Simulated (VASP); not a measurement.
# Lu (P6_3/mmc) in VASP: further runs

Lu is run at these levels: r2SCAN; tasks: single point.

Program: VASP 6.6.1. These are calculated values, not measurements. Logs are shortened: lines on timing, memory, paths and dates and some standing lists are left out, and cuts for length are marked.

## 1. The cell of the first run

It takes space group P6_3/mmc (No. 194, hexagonal). Conventional cell: a = 3.518 Å, b = 3.518 Å, c = 5.446 Å, α = 90.00°, β = 90.00°, γ = 120.00°. Within 4.5 Å of Lu (site symmetry -6m2) lie 12 Lu at 3.40 to 3.52 Å.

## 2. Single point, r2SCAN

Contents of POSCAR:

```
Lu
1.0
    3.5180521700      0.0000000000      0.0000000000
   -1.7590260900      3.0467225500      0.0000000000
    0.0000000000      0.0000000000      5.4460843400
Lu
2
Direct
    0.3333333300      0.6666666700      0.2500000000
    0.6666666700      0.3333333300      0.7500000000
```

Contents of INCAR.step1:

```
PREC = Accurate
ENCUT = 520
ISMEAR = 0
SIGMA = 0.1
LREAL = F
LASPH = T
NELM = 80
NBANDS = 32
GGA = PE
ALGO = Normal
EDIFF = 1E-4
LWAVE = T
LCHARG = F
```

Contents of INCAR.step2:

```
PREC = Accurate
ENCUT = 520
EDIFF = 1E-6
ISMEAR = 0
SIGMA = 0.1
LREAL = F
LASPH = T
NELM = 80
ALGO = Normal
ISIF = 2
LWAVE = F
LCHARG = F
METAGGA = R2SCAN
LMIXTAU = T
NBANDS = 32
ISTART = 1
```

Contents of KPOINTS:

```
Automatic mesh
0
Gamma
  6 6 4
```

Potentials or basis: VASP PAW PBE potentials, release 64 (Lu).

Run with:

```sh
$ cat potpaw_PBE.64/Lu/POTCAR > POTCAR
$ cp INCAR.step1 INCAR
$ mpirun -np 1 vasp_std > vasp.out
$ cp INCAR.step2 INCAR
$ mpirun -np 1 vasp_std > vasp.out
```

OUTCAR:

```text
PREC = Accurate
   ENCUT = 520
   EDIFF = 1E-6
   ISMEAR = 0
   LREAL = F
   LASPH = T
   NELM = 80
   ISIF = 2
   METAGGA = R2SCAN
   ISTART = 1

 ion  position               nearest neighbor table
   1  0.333  0.667  0.250-   2 3.40   2 3.40   2 3.40   2 3.40   2 3.40   2 3.40
   2  0.667  0.333  0.750-   1 3.40   1 3.40   1 3.40   1 3.40   1 3.40   1 3.40

  LATTYP: Found a hexagonal cell.
 ALAT       =     3.5180521700
 C/A-ratio  =     1.5480396756

  Lattice vectors:

 A1 = (   3.5180521700,   0.0000000000,   0.0000000000)
 A2 = (  -1.7590260900,   3.0467225500,   0.0000000000)
 A3 = (   0.0000000000,   0.0000000000,   5.4460843400)

Analysis of symmetry for initial positions (statically):
=====================================================================
 Subroutine PRICEL returns:
 Original cell was already a primitive cell.

 Routine SETGRP: Setting up the symmetry group for a
 hexagonal supercell.

 Subroutine GETGRP returns: Found 24 space group operations
 (whereof 12 operations were pure point group operations)
 out of a pool of 24 trial point group operations.

The static configuration has the point symmetry D_3d.
 The point group associated with its full space group is D_6h.

Analysis of symmetry for dynamics (positions and initial velocities):
=====================================================================
 Subroutine PRICEL returns:
 Original cell was already a primitive cell.

 Routine SETGRP: Setting up the symmetry group for a
 hexagonal supercell.

 Subroutine GETGRP returns: Found 24 space group operations
 (whereof 12 operations were pure point group operations)
 out of a pool of 24 trial point group operations.

The dynamic configuration has the point symmetry D_3d.
 The point group associated with its full space group is D_6h.

 Subroutine INISYM returns: Found 24 space group operations
 (whereof 12 operations are pure point group operations),
 and found     1 'primitive' translations

----------------------------------------------------------------------------------------

                                     Primitive cell

  volume of cell :      58.3740

  direct lattice vectors                    reciprocal lattice vectors
     3.518052170  0.000000000  0.000000000     0.284248201  0.164110776  0.000000000
    -1.759026090  3.046722550  0.000000000     0.000000000  0.328221551  0.000000000
     0.000000000  0.000000000  5.446084340     0.000000000  0.000000000  0.183618163

  length of vectors
     3.518052170  3.518052172  5.446084340     0.328221551  0.328221551  0.183618163

  position of ions in fractional coordinates (direct lattice)
     0.333333330  0.666666670  0.250000000
     0.666666670  0.333333330  0.750000000

  ion indices of the primitive-cell ions
   primitive index   ion index
                 1           1
                 2           2

----------------------------------------------------------------------------------------

 KPOINTS: Automatic mesh

Automatic generation of k-mesh.
 Grid dimensions read from file:
 generate k-points for:    6    6    4

 Generating k-lattice:

  Cartesian coordinates                     Fractional coordinates (reciprocal lattice)
     0.047374700  0.027351796  0.000000000     0.166666667  0.000000000  0.000000000
     0.000000000  0.054703592  0.000000000     0.000000000  0.166666667  0.000000000
     0.000000000  0.000000000  0.045904541     0.000000000  0.000000000  0.250000000

  Length of vectors
     0.054703592  0.054703592  0.045904541

  Shift w.r.t. Gamma in fractional coordinates (k-lattice)
     0.000000000  0.000000000  0.000000000

 Subroutine IBZKPT returns following result:
 ===========================================

 Found     21 irreducible k-points:

 Following reciprocal coordinates:
            Coordinates               Weight
  0.000000  0.000000  0.000000      1.000000
  0.166667 -0.000000  0.000000      6.000000
  0.333333  0.000000  0.000000      6.000000
  0.500000  0.000000  0.000000      3.000000
  0.166667  0.166667  0.000000      6.000000
  0.333333  0.166667  0.000000     12.000000
[... 13 lines left out ...]
  0.333333  0.166667  0.500000     12.000000
  0.333333  0.333333  0.500000      2.000000
   k-points           NKPTS =     21   k-points in BZ     NKDIM =     21   number of bands    NBANDS=     32
   number of dos      NEDOS =    301   number of ions     NIONS =      2
   total plane-waves  NPLWV =  32928
   dimension x,y,z NGX =    28 NGY =   28 NGZ =   42
   dimension x,y,z NGXF=    56 NGYF=   56 NGZF=   84
   ions per type =               2
   NGX,Y,Z   is equivalent  to a cutoff of  13.23, 13.23, 12.82 a.u.
   NGXF,Y,Z  is equivalent  to a cutoff of  26.46, 26.46, 25.64 a.u.
 SYSTEM =  unknown system
   PREC   = accura    normal or accurate (medium, high low for compatibility)
   ISTART =      1    job   : 0-new  1-cont  2-samecut
   ICHARG =      0    charge: 1-file 2-atom 10-const
   ISPIN  =      1    spin polarized calculation?
   LNONCOLLINEAR =      F non collinear calculations
   LSORBIT =      F    spin-orbit coupling
   LASPH  =      T    aspherical Exc in radial PAW
   ENCUT  =  520.0 eV  38.22 Ry    6.18 a.u.   6.54  6.54 10.13*2*pi/ulx,y,z
   NELM   =     80;   NELMIN=  2; NELMDL=  0     # of ELM steps
   EDIFF  = 0.1E-05   stopping-criterion for ELM
   LREAL  =      F    real-space projection
   EDIFFG = 0.1E-04   stopping-criterion for IOM
   NSW    =      0    number of steps for IOM
   IBRION =     -1    ionic relax: 0-MD 1-quasi-New 2-CG
   NFREE  =      0    steps in history (QN), initial steepest desc. (CG)
   ISIF   =      2    stress and relaxation
   ISYM   =      2    0-nonsym 1-usesym 2-fastsym
   POTIM  = 0.5000    time-step for ionic-motion
   TEBEG  =    0.0;   TEEND  =   0.0 temperature during run
   PSTRESS=    0.0 pullay stress
   NELECT =      50.0000    total number of electrons
   NUPDOWN=      -1.0000    fix difference up-down
   EMIN   =  10.00;   EMAX   =-10.00  energy-range for DOS
   EFERMI =   0.00;   METHOD = LEGACY
   ISMEAR =     0;   SIGMA  =   0.10  broadening in eV -4-tet -1-fermi 0-gaus
   EFERMI_NEDOS =   21; number of points for ismear=-14 and -15
   IALGO  =     38    algorithm
   IMIX   =      4    mixing-type and parameters
     AMIX     =   0.40;   BMIX     =  1.00
     AMIX_MAG =   1.60;   BMIX_MAG =  1.00
  volume/ion in A,a.u.               =      29.19       196.96
  Fermi-wavevector in a.u.,A,eV,Ry     =   1.554742  2.938036 32.888309  2.417223
  Thomas-Fermi vector in A             =   2.658784
   LORBIT       =      0    0 simple, 1 ext, 2 COOP (PROOUT), +10 PAW based schemes
   METAGGA = R2SCAN    functional components
   LHFCALC =     F    Hartree Fock is set to
   AEXX    =    0.0000 exact exchange contribution
   IVDW    =     0    specifies the selected vdW correction
   LEPSILON=     F    determine dielectric tensor
   LRPA    =     F    only Hartree local field effects (RPA)
 non-spin polarized calculation
 Gauss-broadening in eV      SIGMA  =   0.10
  energy-cutoff  :      520.00
  volume of cell :       58.37
 maximum number of plane-waves:      1604
 NGX is ok and might be reduce to    28

 number of electron      49.9999995 magnetization

 Free energy of the ion-electron system (eV)
  ---------------------------------------------------
  ext. energy  EPLUGINS =         0.00000000
  ---------------------------------------------------
  free energy    TOTEN  =       -76.14908670 eV

  energy without entropy =      -76.14191650  energy(sigma->0) =      -76.14550160

 E-fermi :   2.1574     XC(G=0): -11.5872

 val. band max:        2.0423319260   @ k =   0.3333   0.1667   0.2500
 cond. band min:       2.1790861429   @ k =   0.3333   0.0000   0.0000
 fundamental gap:      0.1367542169
 Fermi energy:         2.1574428598

 k-point     1 :       0.0000    0.0000    0.0000
  band No.  band energies     occupation
      1     -55.7283      2.00000
      2     -55.6888      2.00000
      3     -26.0275      2.00000
      4     -25.5882      2.00000
      5     -25.5882      2.00000
      6     -25.4999      2.00000
[... 24 lines left out ...]
     31       5.8926      0.00000
     32       5.8926      0.00000

 k-point     2 :       0.1667   -0.0000    0.0000
  band No.  band energies     occupation
      1     -55.7219      2.00000
      2     -55.6870      2.00000
      3     -25.9833      2.00000
      4     -25.6695      2.00000
      5     -25.6163      2.00000
      6     -25.5846      2.00000
[... 24 lines left out ...]
     31       5.9246      0.00000
     32       5.9933      0.00000

 k-point     3 :       0.3333    0.0000    0.0000
  band No.  band energies     occupation
      1     -55.7076      2.00000
      2     -55.6849      2.00000
      3     -25.8748      2.00000
      4     -25.8343      2.00000
      5     -25.7435      2.00000
      6     -25.6686      2.00000
[... 24 lines left out ...]
     31       7.2513      0.00000
     32       7.5616      0.00000

 k-point     4 :       0.5000    0.0000    0.0000
  band No.  band energies     occupation
      1     -55.6987      2.00000
      2     -55.6856      2.00000
      3     -25.9172      2.00000
      4     -25.8186      2.00000
      5     -25.7936      2.00000
      6     -25.6936      2.00000
[... 24 lines left out ...]
     31       9.1160      0.00000
     32       9.1722      0.00000

 k-point     5 :       0.1667    0.1667    0.0000
  band No.  band energies     occupation
      1     -55.7115      2.00000
      2     -55.6851      2.00000
      3     -25.9059      2.00000
      4     -25.7541      2.00000
      5     -25.7444      2.00000
      6     -25.6319      2.00000
[... 479 lines left out ...]
     31       8.8201      0.00000
     32       8.8217      0.00000

 k-point    19 :       0.1667    0.1667    0.5000
  band No.  band energies     occupation
      1     -55.6983      2.00000
      2     -55.6983      2.00000
      3     -25.8567      2.00000
      4     -25.8567      2.00000
      5     -25.6306      2.00000
      6     -25.6306      2.00000
[... 24 lines left out ...]
     31       7.6162      0.00000
     32       7.6162      0.00000

 k-point    20 :       0.3333    0.1667    0.5000
  band No.  band energies     occupation
      1     -55.6922      2.00000
      2     -55.6922      2.00000
      3     -25.9315      2.00000
      4     -25.9315      2.00000
      5     -25.6907      2.00000
      6     -25.6907      2.00000
[... 24 lines left out ...]
     31       8.2809      0.00000
     32       8.2809      0.00000

 k-point    21 :       0.3333    0.3333    0.5000
  band No.  band energies     occupation
      1     -55.6901      2.00000
      2     -55.6901      2.00000
      3     -25.9103      2.00000
      4     -25.9103      2.00000
      5     -25.7680      2.00000
      6     -25.7680      2.00000
[... 24 lines left out ...]
     31       7.7795      0.00000
     32       7.7795      0.00000

------------------------ aborting loop because EDIFF is reached ----------------------------------------

  FORCE on cell =-STRESS in cart. coord.  units (eV):
  Direction    XX          YY          ZZ          XY          YZ          ZX
  --------------------------------------------------------------------------------------
  -------------------------------------------------------------------------------------
  Total       -0.0646661     -0.0646661     -0.1530019      0.0000000      0.0000000      0.0000000
  in kB       -1.7748735     -1.7748735     -4.1994063      0.0000000      0.0000000      0.0000000
  external PRESSURE =      -2.5830511 kB  Pullay stress =       0.0000000 kB

 VOLUME and BASIS-vectors are now :
 -----------------------------------------------------------------------------
  energy-cutoff  :      520.00
  volume of cell :       58.37
      direct lattice vectors                 reciprocal lattice vectors
     3.518052170  0.000000000  0.000000000     0.284248201  0.164110776  0.000000000
    -1.759026090  3.046722550  0.000000000     0.000000000  0.328221551  0.000000000
     0.000000000  0.000000000  5.446084340     0.000000000  0.000000000  0.183618163

 POSITION                                       TOTAL-FORCE (eV/Angst)
 -----------------------------------------------------------------------------------
     -0.00000      2.03115      1.36152         0.000000     -0.000000      0.000000
      1.75903      1.01557      4.08456        -0.000000      0.000000      0.000000
 -----------------------------------------------------------------------------------
    total drift:                               -0.000014      0.000008     -0.000000

  FREE ENERGIE OF THE ION-ELECTRON SYSTEM (eV)
  ---------------------------------------------------
  free  energy   TOTEN  =       -76.1490866964 eV

  energy  without entropy=      -76.1419164962  energy(sigma->0) =      -76.14550160
```

It took 3 min on 1 thread of AMD EPYC 7R43 (Zen 3), shared host; peak memory 0.17 GiB.

Results:

```yaml
Free_energy: -76.1491 eV
Pressure: -0.3 GPa
Band_gap_on_the_k_mesh: zero (bands 25 and 26 overlap by 2.02 eV)
```

Stress tensor (GPa, compression positive):
```
-0.18  0.00  0.00
 0.00 -0.18  0.00
 0.00  0.00 -0.42
```

Levels at points of the mesh, in eV from the Fermi level:
| k point | band 21 | band 22 | band 23 | band 24 | band 25 | band 26 | band 27 | band 28 | band 29 | band 30 |
| --- | --- | --- | --- | --- | --- | --- | --- | --- | --- | --- |
| (0.00, 0.00, 0.00) | -5.07 | -5.05 | -5.05 | -2.38 | 0.60 | 2.41 | 2.41 | 2.98 | 3.23 | 3.23 |
| (0.50, 0.00, 0.00) | -5.07 | -5.05 | -2.40 | -1.44 | -0.83 | -0.47 | 1.76 | 2.06 | 2.64 | 6.49 |
| (0.00, 0.00, 0.50) | -5.05 | -5.05 | -4.53 | -4.53 | 1.39 | 1.39 | 2.31 | 2.31 | 2.31 | 2.31 |
| (0.50, 0.00, 0.50) | -5.07 | -5.07 | -2.12 | -2.12 | 0.09 | 0.09 | 1.45 | 1.45 | 3.61 | 3.61 |

Caveat: the PAW data sets were made with another functional, which shifts forces and pressure a little; spin-orbit coupling is left out, which moves the levels of the heavy elements.

(Continued in part 2 of 3.)

The gap in the log of VASP goes by the Fermi energy; the results here count the filled bands.